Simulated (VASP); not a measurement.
# Al24SiCl2 in VASP: notebook

The runs below take Al24SiCl2 through single point, with PBE.

Program: VASP 6.6.1. These are calculated values, not measurements. Logs are shortened: lines on timing, memory, paths and dates and some standing lists are left out, and cuts for length are marked.

## 1. The cell of the first run

The cell holds a slab with vacuum, 27 atoms: a = 5.728 Å, b = 8.591 Å, c = 18.075 Å, α = 90.00°, β = 90.00°, γ = 90.00°.

## 2. Single point, PBE

File INCAR:

```
SYSTEM = Al24SiCl2
  PREC = Accurate
  ENCUT = 520
  EDIFF = 1E-7
  ISMEAR = 0
  SIGMA = 0.1
  LREAL = Auto
  LASPH = .True.
  NELM = 100
  ALGO = Normal
  ISIF = 2
  LWAVE = .False.
  LCHARG = .False.
  GGA = PE
  NBANDS = 64
```

File KPOINTS:

```
Automatic mesh
0
Gamma
  3 2 1
  0 0 0
```

File POSCAR:

```
Al24SiCl2
1.0
    5.7275650000      0.0000000000      0.0000000000
    0.0000000000      8.5913470000      0.0000000000
    0.0000000000      0.0000000000     18.0750000000
Al Si Cl
24 1 2
Direct
    0.2499999564      0.1666666473      0.0553250346
    0.7500000436      0.1666666473      0.0553250346
    0.2499999564      0.5000000582      0.0553250346
    0.7500000436      0.5000000582      0.0553250346
    0.2499999564      0.8333333527      0.0553250346
    0.7500000436      0.8333333527      0.0553250346
    0.0009403647     -0.0004839753      0.1650061411
    0.5022671938      0.0002990218      0.1659093776
    0.0048364357      0.3285774629      0.1678617981
    0.5069196072      0.3311282852      0.1684806639
    0.0080061946      0.6623153505      0.1652687137
    0.5053355134      0.6625801519      0.1653224343
    0.2755046865      0.1560915884      0.2835969018
    0.7792534873      0.1583953017      0.2856264454
    0.2534337018      0.4902572321      0.2844211342
    0.7651763009      0.4939473403      0.2812037621
    0.2645876564      0.8275212257      0.2786017704
    0.7659127395      0.8251808477      0.2738752420
    0.0282654147     -0.0159546576      0.3924134440
    0.5442525750     -0.0232347733      0.3897617704
    0.0287521835      0.3181620996      0.3954933333
    0.5232948033      0.3259178101      0.3877318949
    0.0022852643      0.6638468915      0.3906652282
    0.5073393318      0.6609916932      0.3856265560
    0.3069480661      0.1428275450      0.4737886030
   -0.0414722487      0.4858067076      0.4972900138
    0.3352087667      0.1402173606      0.5891441770
```

Potentials or basis: VASP PAW PBE potentials, release 64 (Al, Si, Cl).

Started as:

```
$ cat potpaw_PBE.64/Al/POTCAR potpaw_PBE.64/Si/POTCAR potpaw_PBE.64/Cl/POTCAR > POTCAR
$ mpirun -np 1 vasp_std > vasp.out
```

OUTCAR:

```text
SYSTEM = Al24SiCl2
   PREC = Accurate
   ENCUT = 520
   EDIFF = 1E-7
   ISMEAR = 0
   LREAL = Auto
   LASPH = .True.
   NELM = 100
   ISIF = 2
   GGA = PE

 ion  position               nearest neighbor table
   1  0.250  0.167  0.055-   7 2.83   9 2.84   8 2.85   2 2.86   5 2.86   2 2.86   3 2.86  10 2.89

   2  0.750  0.167  0.055-   8 2.84   7 2.84  10 2.85   1 2.86   6 2.86   1 2.86   4 2.86   9 2.86

   3  0.250  0.500  0.055-  11 2.80  12 2.84   5 2.86   4 2.86   4 2.86   1 2.86   9 2.88  10 2.91

   4  0.750  0.500  0.055-  12 2.80  11 2.84   6 2.86   3 2.86   3 2.86   2 2.86  10 2.87   9 2.90

   5  0.250  0.833  0.055-   7 2.83  11 2.83   8 2.85   3 2.86   6 2.86   1 2.86   6 2.86  12 2.87

   6  0.750  0.833  0.055-   7 2.83   8 2.84  12 2.84   4 2.86   5 2.86   2 2.86   5 2.86  11 2.88
[... 19 lines left out ...]
  16  0.765  0.494  0.281-  22 2.78  24 2.79  15 2.80  23 2.81   9 2.85  18 2.85  10 2.88  14 2.89
                            11 2.90  15 2.93  12 2.95  21 2.97
  17  0.265  0.828  0.279-  24 2.78  19 2.81  13 2.82  12 2.85  18 2.86   8 2.86  20 2.87  18 2.87
                            23 2.89  11 2.89  15 2.90   7 2.95
  18  0.766  0.825  0.274-  20 2.77  11 2.78   7 2.82  12 2.83  16 2.85  17 2.86  23 2.87  14 2.87
                            17 2.87  24 2.87   8 2.89  19 2.95
  19  0.028  0.984  0.392-  25 2.56  23 2.76  20 2.77  17 2.81  14 2.83  13 2.84  21 2.87  18 2.95
                            20 2.96
  20  0.544  0.977  0.390-  25 2.49  24 2.72  19 2.77  18 2.77  14 2.79  17 2.87  13 2.90  19 2.96
                            22 3.00
  21  0.029  0.318  0.395-  26 2.37  25 2.61  14 2.81  15 2.81  13 2.83  22 2.84  19 2.87  22 2.90
                            16 2.97  23 2.98
  22  0.523  0.326  0.388-  25 2.54  14 2.76  13 2.77  16 2.78  15 2.81  21 2.84  24 2.88  21 2.90
                            20 3.00
  23  0.002  0.664  0.391-  26 2.47  19 2.76  16 2.81  15 2.83  24 2.84  18 2.87  17 2.89  24 2.89
                            21 2.98
  24  0.507  0.661  0.386-  20 2.72  15 2.76  17 2.78  16 2.79  23 2.84  18 2.87  22 2.88  23 2.89

  25  0.307  0.143  0.474-  27 2.09  20 2.49  22 2.54  19 2.56  21 2.61
  26  0.959  0.486  0.497-  21 2.37  23 2.47
  27  0.335  0.140  0.589-  25 2.09

  LATTYP: Found a simple orthorhombic cell.
 ALAT       =     5.7275650000
 B/A-ratio  =     1.4999999127
 C/A-ratio  =     3.1557913354

  Lattice vectors:

 A1 = (   5.7275650000,   0.0000000000,   0.0000000000)
 A2 = (   0.0000000000,   8.5913470000,   0.0000000000)
 A3 = (   0.0000000000,   0.0000000000,  18.0750000000)

Analysis of symmetry for initial positions (statically):
=====================================================================
 Subroutine PRICEL returns:
 Original cell was already a primitive cell.

 Routine SETGRP: Setting up the symmetry group for a
 simple orthorhombic supercell.

 Subroutine GETGRP returns: Found  1 space group operations
 (whereof  1 operations were pure point group operations)
 out of a pool of  8 trial point group operations.

The static configuration has the point symmetry C_1 .

Analysis of symmetry for dynamics (positions and initial velocities):
=====================================================================
 Subroutine PRICEL returns:
 Original cell was already a primitive cell.

 Routine SETGRP: Setting up the symmetry group for a
 simple orthorhombic supercell.

 Subroutine GETGRP returns: Found  1 space group operations
 (whereof  1 operations were pure point group operations)
 out of a pool of  8 trial point group operations.

The dynamic configuration has the point symmetry C_1 .

 Subroutine INISYM returns: Found  1 space group operations
 (whereof  1 operations are pure point group operations),
 and found     1 'primitive' translations

----------------------------------------------------------------------------------------

                                     Primitive cell

  volume of cell :     889.4255

  direct lattice vectors                    reciprocal lattice vectors
     5.727565000  0.000000000  0.000000000     0.174594265  0.000000000  0.000000000
     0.000000000  8.591347000  0.000000000     0.000000000  0.116396183  0.000000000
     0.000000000  0.000000000 18.075000000     0.000000000  0.000000000  0.055325035

  length of vectors
     5.727565000  8.591347000 18.075000000     0.174594265  0.116396183  0.055325035

  position of ions in fractional coordinates (direct lattice)
     0.249999956  0.166666647  0.055325035
     0.750000044  0.166666647  0.055325035
     0.249999956  0.500000058  0.055325035
     0.750000044  0.500000058  0.055325035
     0.249999956  0.833333353  0.055325035
     0.750000044  0.833333353  0.055325035
[... 19 lines left out ...]
     0.958527751  0.485806708  0.497290014
     0.335208767  0.140217361  0.589144177

  ion indices of the primitive-cell ions
   primitive index   ion index
                 1           1
                 2           2
                 3           3
                 4           4
                 5           5
                 6           6
[... 19 lines left out ...]
                26          26
                27          27

----------------------------------------------------------------------------------------

 KPOINTS: Automatic mesh

Automatic generation of k-mesh.
 Grid dimensions read from file:
 generate k-points for:    3    2    1

 Generating k-lattice:

  Cartesian coordinates                     Fractional coordinates (reciprocal lattice)
     0.058198088  0.000000000  0.000000000     0.333333333  0.000000000  0.000000000
     0.000000000  0.058198092  0.000000000     0.000000000  0.500000000  0.000000000
     0.000000000  0.000000000  0.055325035     0.000000000  0.000000000  1.000000000

  Length of vectors
     0.058198088  0.058198092  0.055325035

  Shift w.r.t. Gamma in fractional coordinates (k-lattice)
     0.000000000  0.000000000  0.000000000

 Subroutine IBZKPT returns following result:
 ===========================================

 Found      4 irreducible k-points:

 Following reciprocal coordinates:
            Coordinates               Weight
  0.000000  0.000000  0.000000      1.000000
  0.333333  0.000000  0.000000      2.000000
  0.000000  0.500000  0.000000      1.000000
  0.333333  0.500000  0.000000      2.000000
   k-points           NKPTS =      4   k-points in BZ     NKDIM =      4   number of bands    NBANDS=     64
   number of dos      NEDOS =    301   number of ions     NIONS =     27
   total plane-waves  NPLWV = 430080
   dimension x,y,z NGX =    48 NGY =   64 NGZ =  140
   dimension x,y,z NGXF=    96 NGYF=  128 NGZF=  280
   ions per type =              24   1   2
   NGX,Y,Z   is equivalent  to a cutoff of  13.93, 12.38, 12.88 a.u.
   NGXF,Y,Z  is equivalent  to a cutoff of  27.86, 24.77, 25.75 a.u.
 SYSTEM =  Al24SiCl2
   PREC   = accura    normal or accurate (medium, high low for compatibility)
   ISTART =      0    job   : 0-new  1-cont  2-samecut
   ICHARG =      2    charge: 1-file 2-atom 10-const
   ISPIN  =      1    spin polarized calculation?
   LNONCOLLINEAR =      F non collinear calculations
   LSORBIT =      F    spin-orbit coupling
   LASPH  =      T    aspherical Exc in radial PAW
   ENCUT  =  520.0 eV  38.22 Ry    6.18 a.u.  10.65 15.97 33.61*2*pi/ulx,y,z
   NELM   =    100;   NELMIN=  2; NELMDL= -5     # of ELM steps
   EDIFF  = 0.1E-06   stopping-criterion for ELM
   LREAL  =      T    real-space projection
   EDIFFG = 0.1E-05   stopping-criterion for IOM
   NSW    =      0    number of steps for IOM
   IBRION =     -1    ionic relax: 0-MD 1-quasi-New 2-CG
   NFREE  =      0    steps in history (QN), initial steepest desc. (CG)
   ISIF   =      2    stress and relaxation
   ISYM   =      2    0-nonsym 1-usesym 2-fastsym
   POTIM  = 0.5000    time-step for ionic-motion
   TEBEG  =    0.0;   TEEND  =   0.0 temperature during run
   PSTRESS=    0.0 pullay stress
   NELECT =      90.0000    total number of electrons
   NUPDOWN=      -1.0000    fix difference up-down
   EMIN   =  10.00;   EMAX   =-10.00  energy-range for DOS
   EFERMI =   0.00;   METHOD = LEGACY
   ISMEAR =     0;   SIGMA  =   0.10  broadening in eV -4-tet -1-fermi 0-gaus
   EFERMI_NEDOS =   21; number of points for ismear=-14 and -15
   IALGO  =     38    algorithm
   IMIX   =      4    mixing-type and parameters
     AMIX     =   0.40;   BMIX     =  1.00
     AMIX_MAG =   1.60;   BMIX_MAG =  1.00
  volume/ion in A,a.u.               =      32.94       222.30
  Fermi-wavevector in a.u.,A,eV,Ry     =   0.762873  1.441622  7.918262  0.581976
  Thomas-Fermi vector in A             =   1.862431
   LORBIT       =      0    0 simple, 1 ext, 2 COOP (PROOUT), +10 PAW based schemes
   GGA     = PE    functional components
   LHFCALC =     F    Hartree Fock is set to
   AEXX    =    0.0000 exact exchange contribution
   IVDW    =     0    specifies the selected vdW correction
   LEPSILON=     F    determine dielectric tensor
   LRPA    =     F    only Hartree local field effects (RPA)
 non-spin polarized calculation
 Gauss-broadening in eV      SIGMA  =   0.10
  energy-cutoff  :      520.00
  volume of cell :      889.43
 maximum number of plane-waves:     23956
 NGX is ok and might be reduce to    42

 number of electron      90.0000001 magnetization

 Free energy of the ion-electron system (eV)
  ---------------------------------------------------
  ext. energy  EPLUGINS =         0.00000000
  ---------------------------------------------------
  free energy    TOTEN  =       -97.31608799 eV

  energy without entropy =      -97.26298597  energy(sigma->0) =      -97.28953698

 E-fermi :   1.7362     XC(G=0):  -6.2402

 val. band max:        1.6638156149   @ k =   0.0000   0.0000   0.0000
 cond. band min:       1.7429345480   @ k =   0.3333   0.5000   0.0000
 fundamental gap:      0.0791189331
 Fermi energy:         1.7362278412

 k-point     1 :       0.0000    0.0000    0.0000
  band No.  band energies     occupation
      1     -14.6286      2.00000
      2     -14.4094      2.00000
      3      -8.9180      2.00000
      4      -7.9186      2.00000
      5      -7.0867      2.00000
      6      -6.8894      2.00000
[... 229 lines left out ...]
     56       3.7981      0.00000
     57       3.9696      0.00000
 [bands above 57 left out]

------------------------ aborting loop because EDIFF is reached ----------------------------------------

  FORCE on cell =-STRESS in cart. coord.  units (eV):
  Direction    XX          YY          ZZ          XY          YZ          ZX
  --------------------------------------------------------------------------------------
  -------------------------------------------------------------------------------------
  Total       -6.6548224     -6.7137687     -1.1873988      0.3439533      1.1035823     -0.5291489
  in kB      -11.9877440    -12.0939276     -2.1389350      0.6195845      1.9879512     -0.9531888
  external PRESSURE =      -8.7402022 kB  Pullay stress =       0.0000000 kB

 VOLUME and BASIS-vectors are now :
 -----------------------------------------------------------------------------
  energy-cutoff  :      520.00
  volume of cell :      889.43
      direct lattice vectors                 reciprocal lattice vectors
     5.727565000  0.000000000  0.000000000     0.174594265  0.000000000  0.000000000
     0.000000000  8.591347000  0.000000000     0.000000000  0.116396183  0.000000000
     0.000000000  0.000000000 18.075000000     0.000000000  0.000000000  0.055325035

 POSITION                                       TOTAL-FORCE (eV/Angst)
 -----------------------------------------------------------------------------------
      1.43189      1.43189      1.00000        -0.031880      0.095847      0.032137
      4.29567      1.43189      1.00000         0.046509      0.065673      0.056817
      1.43189      4.29567      1.00000         0.022453     -0.106524      0.088377
      4.29567      4.29567      1.00000         0.034767     -0.160594      0.046542
      1.43189      7.15946      1.00000         0.003104     -0.031137     -0.001109
      4.29567      7.15946      1.00000         0.053721      0.055052     -0.062986
[... 19 lines left out ...]
      5.49003      4.17373      8.98852         0.146032      0.218888     -0.047128
      1.91993      1.20466     10.64878        -0.048879      0.011676     -0.052945
 -----------------------------------------------------------------------------------
    total drift:                               -0.011163     -0.006730     -0.009428

  FREE ENERGIE OF THE ION-ELECTRON SYSTEM (eV)
  ---------------------------------------------------
  free  energy   TOTEN  =       -97.3160879933 eV

  energy  without entropy=      -97.2629859679  energy(sigma->0) =      -97.28953698
```

Run time: 9.6 min. Hardware: 1 thread of Intel Xeon Platinum 8488C (Sapphire Rapids), shared host; peak memory 0.86 GiB.

What came out:

* Free energy: -97.3161 eV
* Largest force: 0.267 eV/Å
* Band gap on the k mesh: zero (bands 45 and 46 overlap by 0.40 eV)

Forces on the atoms (eV/Å):
```
Al  -0.032  0.096  0.032
Al   0.047  0.066  0.057
Al   0.022 -0.107  0.088
Al   0.035 -0.161  0.047
Al   0.003 -0.031 -0.001
Al   0.054  0.055 -0.063
Al   0.000 -0.002 -0.004
Al  -0.002 -0.002 -0.001
Al  -0.006  0.000 -0.003
Al  -0.008 -0.002  0.002
Al   0.001 -0.004  0.004
Al  -0.003 -0.002  0.000
Al  -0.017 -0.013 -0.010
Al  -0.016 -0.016 -0.017
Al  -0.013 -0.011  0.004
Al  -0.002 -0.001 -0.009
Al  -0.001 -0.014 -0.007
Al  -0.001 -0.005 -0.010
Al  -0.021 -0.012 -0.006
Al  -0.026 -0.006 -0.007
Al  -0.031 -0.008  0.001
Al  -0.018 -0.013 -0.028
Al  -0.015 -0.018  0.011
Al  -0.015 -0.012 -0.011
Si  -0.030 -0.008  0.032
Cl   0.146  0.219 -0.047
Cl  -0.049  0.012 -0.053
```

Caveat: the k points lie up to 0.37 Å⁻¹ apart; there is no dipole correction, which matters where the two faces differ.

## 3. Single point, PBE

File INCAR:

```
SYSTEM = Al24SiCl2
  PREC = Accurate
  ENCUT = 520
  EDIFF = 1E-6
  ISMEAR = 0
  SIGMA = 0.1
  LREAL = Auto
  LASPH = .True.
  NELM = 100
  ALGO = Normal
  ISIF = 2
  LWAVE = .False.
  LCHARG = .True.
  GGA = PE
  LELF = .True.
  LVHAR = .True.
  NBANDS = 64
```

KPOINTS is that of step 2.

File POSCAR:

```
Al24SiCl2
1.0
    5.7275650000      0.0000000000      0.0000000000
    0.0000000000      8.5913470000      0.0000000000
    0.0000000000      0.0000000000     18.0750000000
Al Si Cl
24 1 2
Direct
    0.2499999564      0.1666666473      0.0553250346
    0.7500000436      0.1666666473      0.0553250346
    0.2499999564      0.5000000582      0.0553250346
    0.7500000436      0.5000000582      0.0553250346
    0.2499999564      0.8333333527      0.0553250346
    0.7500000436      0.8333333527      0.0553250346
    0.0013751044      0.0009311695      0.1659172891
    0.4984681972      0.0001587644      0.1655775380
    0.0017668940      0.3293722160      0.1671661964
    0.4995681411      0.3311721666      0.1664862517
    0.0040631577      0.6642116772      0.1660801107
    0.4982716041      0.6640434847      0.1651734993
    0.2585763758      0.1579526470      0.2835920332
    0.7554940014      0.1590770341      0.2820479115
    0.2555752750      0.4922690237      0.2843367635
    0.7579714940      0.4952628499      0.2777028492
    0.2570567073      0.8265254564      0.2816220194
    0.7534329161      0.8270180450      0.2742169848
    0.0007280581     -0.0089351530      0.3883500415
    0.5172969665     -0.0176734801      0.3904771231
    0.0039098640      0.3212495084      0.3897793084
    0.5174216268      0.3293294986      0.3903743845
   -0.0025894075      0.6633339335      0.3889493776
    0.5147718097      0.6600271180      0.3865346611
    0.2651704520      0.1540926004      0.4731041770
    0.0715019384      0.5945771949      0.5043907054
    0.2726497211      0.1514160701      0.5884798340
```

Potentials or basis: VASP PAW PBE potentials, release 64 (Al, Si, Cl).

Started as:

```
$ cat potpaw_PBE.64/Al/POTCAR potpaw_PBE.64/Si/POTCAR potpaw_PBE.64/Cl/POTCAR > POTCAR
$ mpirun -np 1 vasp_std > vasp.out
```

Wall time 7.8 min (1 thread of Intel Xeon Platinum 8488C (Sapphire Rapids), shared host); peak memory 0.86 GiB.

The run converged. Its results:

```yaml
Free_energy: -97.4268 eV
Largest_force: 0.095 eV/Å
Band_gap_on_the_k_mesh: zero (bands 45 and 46 overlap by 0.37 eV)
```

Forces on the atoms (eV/Å):
```
Al  -0.010  0.075 -0.027
Al   0.030  0.000  0.075
Al  -0.060 -0.042  0.009
Al   0.068 -0.066  0.008
Al  -0.050 -0.047 -0.024
Al   0.074  0.027 -0.045
Al   0.001  0.001  0.000
Al  -0.002  0.002  0.000
Al  -0.002  0.000  0.000
Al  -0.001  0.003  0.001
Al  -0.002  0.001  0.003
Al  -0.001  0.002 -0.001
Al  -0.007  0.000  0.000
Al  -0.010 -0.003 -0.002
Al   0.000 -0.001  0.001
Al   0.002  0.004 -0.001
Al   0.001 -0.002  0.002
Al  -0.007  0.000 -0.007
Al  -0.008  0.001  0.002
Al  -0.004  0.000  0.005
Al  -0.010  0.006 -0.001
Al   0.001 -0.001  0.003
Al   0.003 -0.004  0.028
Al  -0.001 -0.007  0.005
Si  -0.014  0.000  0.037
Cl   0.027  0.048 -0.027
Cl  -0.020  0.003 -0.044
```

Levels at points of the mesh, in eV from the Fermi level:
```csv
k point,band 42,band 43,band 44,band 45,band 46,band 47,band 48,band 49
"(0.00, 0.00, 0.00)",-1.08,-0.86,-0.59,-0.45,-0.16,0.19,0.55,0.58
"(0.00, 0.50, 0.00)",-1.09,-0.62,-0.47,-0.40,0.08,0.18,0.27,0.51
```

Caveat: the k points lie up to 0.37 Å⁻¹ apart; there is no dipole correction, which matters where the two faces differ.

The gap in the log of VASP goes by the Fermi energy; the results here count the filled bands.